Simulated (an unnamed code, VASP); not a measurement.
MgS in VASP and in the unnamed code

File INCAR:

```
SYSTEM = MgS
  ALGO = Normal
  EDIFF = 1E-6
  ENCUT = 600
  GGA = CA
  GGA_COMPAT = .False.
  ISIF = 2
  ISMEAR = 0
  LASPH = .True.
  LCHARG = .False.
  LREAL = .False.
  LWAVE = .False.
  NBANDS = 11
  NELM = 120
  PREC = Accurate
  SIGMA = 0.01
```

Contents of KPOINTS:

```
k-points
0
Gamma
  6 6 6
  0 0 0
```

Contents of POSCAR:

```
MgS
1.0
    0.0000000000      2.7969294923      2.7969294923
    2.7969294923      0.0000000000      2.7969294923
    2.7969294923      2.7969294923      0.0000000000
Mg S
1 1
Direct
    0.0000000000      0.0000000000      0.0000000000
    0.2500000000      0.2500000000      0.2500000000
```

Input for the unnamed code:

```yaml
crystal:
  lattice:
    - [0.0, 2.7969294923, 2.7969294923]
    - [2.7969294923, 0.0, 2.7969294923]
    - [2.7969294923, 2.7969294923, 0.0]
  atoms:
    - { symbol: Mg, position: [0.0, 0.0, 0.0] }
    - { symbol: S, position: [0.25, 0.25, 0.25] }
basis:
  ecutwfc: 420
kpoints:
  mp_grid: { grid: [6, 6, 6] }
  band_path:
    path:
      - [0.0, 0.0, 0.0]
      - [0.0, 0.0, 0.0]
      - [0.0, 0.0, 0.0]
      - [0.0, 0.0, 0.0]
      - [0.0, 0.0, 0.0]
      - [0.0, 0.0, 0.0]
      - [0.0, 0.0, 0.0]
      - [0.0, 0.0, 0.0]
      - [0.0, 0.0, 0.0]
      - [0.0, 0.0, 0.0]
      - [0.0, 0.0, 0.0]
      - [0.0, 0.0, 0.0]
      - [0.0, 0.0, 0.0]
      - [0.0, 0.0, 0.0]
      - [0.0, 0.0, 0.0]
      - [0.0, 0.0, 0.0]
      - [0.0, 0.0, 0.0]
      - [0.0, 0.0, 0.0]
      - [0.0, 0.0, 0.0]
      - [0.0, 0.0, 0.0]
      - [0.0, 0.0, 0.0]
      - [0.0, 0.0, 0.0]
      - [0.0, 0.0, 0.0]
      - [0.0, 0.0, 0.0]
      - [0.0, 0.0, 0.0]
      - [0.0, 0.0, 0.0]
      - [0.3, 0.3, 0.0]
      - [0.3166666667, 0.3166666667, 0.0]
      - [0.3333333333, 0.3333333333, 0.0]
      - [0.35, 0.35, 0.0]
      - [0.3666666667, 0.3666666667, 0.0]
      - [0.3833333333, 0.3833333333, 0.0]
      - [0.4, 0.4, 0.0]
      - [0.4166666667, 0.4166666667, 0.0]
      - [0.4333333333, 0.4333333333, 0.0]
      - [0.45, 0.45, 0.0]
      - [0.4666666667, 0.4666666667, 0.0]
      - [0.4833333333, 0.4833333333, 0.0]
      - [0.5, 0.5, 0.0]
      - [0.5, 0.5, 0.5]
      - [0.5, 0.5, 0.5]
      - [0.5, 0.5, 0.5]
      - [0.5, 0.5, 0.5]
      - [0.5, 0.5, 0.5]
      - [0.5, 0.5, 0.5]
      - [0.5, 0.5, 0.5]
      - [0.5, 0.5, 0.5]
      - [0.5, 0.5, 0.5]
      - [0.5, 0.5, 0.5]
      - [0.5, 0.5, 0.5]
      - [0.5, 0.5, 0.5]
      - [0.5, 0.5, 0.5]
    npoints: 1
hamiltonian:
  xc: lda
  pseudopotentials: { kind: paw, paw: { folder: soft_1 } }
scf:
  occupations: { method: fixed }
  n_extra_bands: 5
output:
  eigenvalues: true
```

Alike in both runs: task single point; functional LDA; k mesh 6 × 6 × 6; no spin polarisation.

|  | VASP | unnamed code |
| --- | --- | --- |
| version | VASP 6.6.1 | unnamed code |
| potentials or method | VASP PAW LDA potentials, release 64 (Mg, S), cutoff 600 eV | scalar-relativistic, plane waves, PAW |
| occupations | gaussian, width 0.01 eV | fixed |
| valence electrons in the cell | 8 | 16 |

|  | VASP | unnamed code | unnamed code less VASP |
| --- | --- | --- | --- |
| gap on the k mesh at the Fermi level (eV) | 3.38 | 3.36 | -0.012 |
| least direct gap on the mesh (eV) | 3.38 | 3.36 | -0.012 |

LDA's correlation is that of Perdew and Zunger in VASP and of Perdew and Wang (1992) in the unnamed code. VASP's potentials hold 8 valence electrons a cell and the unnamed code's 16, so a difference there can come from the potentials and not from the codes.

Run times:

- unnamed code: 0.78 s of wall time on 4 threads of an AMD EPYC 7R43 (Zen 3), started by `dft run input.yaml --threads 4 --pin off --max-ram 10240MiB --backend cpu --events-out ev --progress --plain --runs-dir out`.

Each run was timed once on a host shared with other jobs, which can slow it. A run may also have computed things that aren't shown. The unnamed code was a development build.
